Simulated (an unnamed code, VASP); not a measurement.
**One calculation of SnSe2, two programs**

The input INCAR:

```
SYSTEM = SnSe2
ALGO = Normal ; DIPOL = 0.5 0.5 0.299
EDIFF = 1E-7 ; ENCUT = 520
GGA = PE ; IDIPOL = 3
ISIF = 2 ; ISMEAR = -1
LASPH = .TRUE. ; LCHARG = .FALSE.
LDIPOL = .TRUE. ; LREAL = .FALSE.
LWAVE = .FALSE. ; NBANDS = 20
NELM = 80 ; PREC = Accurate
SIGMA = 0.02
```

Contents of KPOINTS:

```
k-points
0
G
  12 12 1
  0 0 0
```

POSCAR

```
SnSe2
1.0
    3.8351933202      0.0000000000      0.0000000000
   -1.9175966601      3.3213748437      0.0000000000
    0.0000000000      0.0000000000     30.0650267632
Sn Se
1 2
Direct
    0.0000000000      0.0000000000      0.2993511388
    0.3333333333      0.6666666667      0.3516920135
    0.6666666667      0.3333333333      0.2470102641
```

Input for the unnamed code:

```yaml
crystal:
  lattice:
    - [3.8351933202, 0.0, 0.0]
    - [-1.9175966601, 3.3213748437, 0.0]
    - [0.0, 0.0, 30.0650267632]
  atoms:
    - { symbol: Sn, position: [0.0, 0.0, 0.2993511388] }
    - { symbol: Se, position: [0.3333333333, 0.6666666667, 0.3516920135] }
    - { symbol: Se, position: [0.6666666667, 0.3333333333, 0.2470102641] }
  periodic: [true, true, false]
kpoints:
  mp_grid: { grid: [12, 12, 1] }
  band_path:
    path:
      - [0.0, 0.0, 0.0]
      - [0.5, 0.0, 0.0]
      - [0.3333333333, 0.3333333333, 0.0]
      - [0.0, 0.130208, 0.0]
      - [0.0, 0.5, 0.0]
    npoints: 1
hamiltonian:
  xc: pbe
scf:
  occupations: { method: fermi_dirac, width: 0.02 }
  n_extra_bands: 4
output:
  forces: true
  stress: true
  eigenvalues: true
```

Alike in both runs: task single point; functional PBE; k mesh 12 × 12 × 1; occupations fermi-dirac, width 0.02 eV; no spin polarisation.

|  | VASP | unnamed code |
| --- | --- | --- |
| version | VASP 6.6.1 | unnamed code |
| potentials or method | VASP PAW PBE potentials, release 64 (Sn_d, Se) | plane waves, PAW |
| plane-wave cutoff (eV) | 520 | 420 |
| valence electrons in the cell | 26 | 46 |

The unnamed code gave:

- gap on the k mesh at the Fermi level (eV): 0.85
- rms of the force components (eV/Å): 0.145

Question: Estimate VASP's values.

Answer: gap on the k mesh at the Fermi level (eV): 0.85; rms of the force components (eV/Å): 0.151.

Atom by atom the forces differ by 0.007 eV/Å (rms over components). VASP's potentials hold 26 valence electrons a cell and the unnamed code's 46, so a difference there can come from the potentials and not from the codes.

How long it took:

- unnamed code: 5.3 s of wall time on 2 threads of an AMD EPYC 7R13 (Zen 3), started by `dft run input.yaml --threads 2 --pin off --max-ram 20275MiB --backend cpu --events-out ev --progress --plain --runs-dir out`.

Each time is that of a single run on a host shared with other jobs, which can slow it. A time includes anything else that the run computed. The unnamed code was a development build. These times show the scale of the cost.
